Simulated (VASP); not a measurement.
# Fe: single point with PBE0

The system is Fe.

```
CELL_PARAMETERS angstrom
-1.45349 1.45349 1.45349
1.45349 -1.45349 1.45349
1.45349 1.45349 -1.45349
ATOMIC_POSITIONS crystal
Fe 0.00000 0.00000 0.00000
```

```json
{
 "Program": "VASP 6.6.1",
 "Task": "single point",
 "Functional": "PBE0",
 "Potentials or basis": "VASP PAW PBE potentials, release 64 (Fe_sv)",
 "Cutoff": "510 eV",
 "k mesh": "7 × 7 × 7",
 "Occupations": "fermi-dirac, width 0.05 eV",
 "Spin": "collinear spin, ferromagnetic start",
 "Starting moments": "[3.0] μB"
}
```

```
Pressure                                              : -2.6 GPa
Net moment                                            : 2.86 μB per cell
Site moments                                          : Fe +3.06 μB
Valence electrons inside the program's atomic spheres : Fe 13.67
```

Levels at points of the mesh, in eV from the Fermi level:
Spin up:
| k point | band 6 | band 7 | band 8 | band 9 | band 10 | band 11 | band 12 | band 13 |
| --- | --- | --- | --- | --- | --- | --- | --- | --- |
| (0.00, 0.00, 0.00) | -5.54 | -5.54 | -5.54 | -4.35 | -4.35 | 25.05 | 25.05 | 25.05 |
Spin down:
| k point | band 4 | band 5 | band 6 | band 7 | band 8 | band 9 | band 10 | band 11 |
| --- | --- | --- | --- | --- | --- | --- | --- | --- |
| (0.00, 0.00, 0.00) | -54.77 | -10.34 | 1.30 | 1.30 | 1.30 | 4.05 | 4.05 | 24.34 |

Run time: 28 min on 1 thread of Intel(R) Xeon(R) Platinum 8488C (Sapphire Rapids), on a shared host, peak memory 0.14 GiB.

Caveat: the k points lie up to 0.44 Å⁻¹ apart; the PAW data sets were made with another functional, which shifts forces and pressure a little.
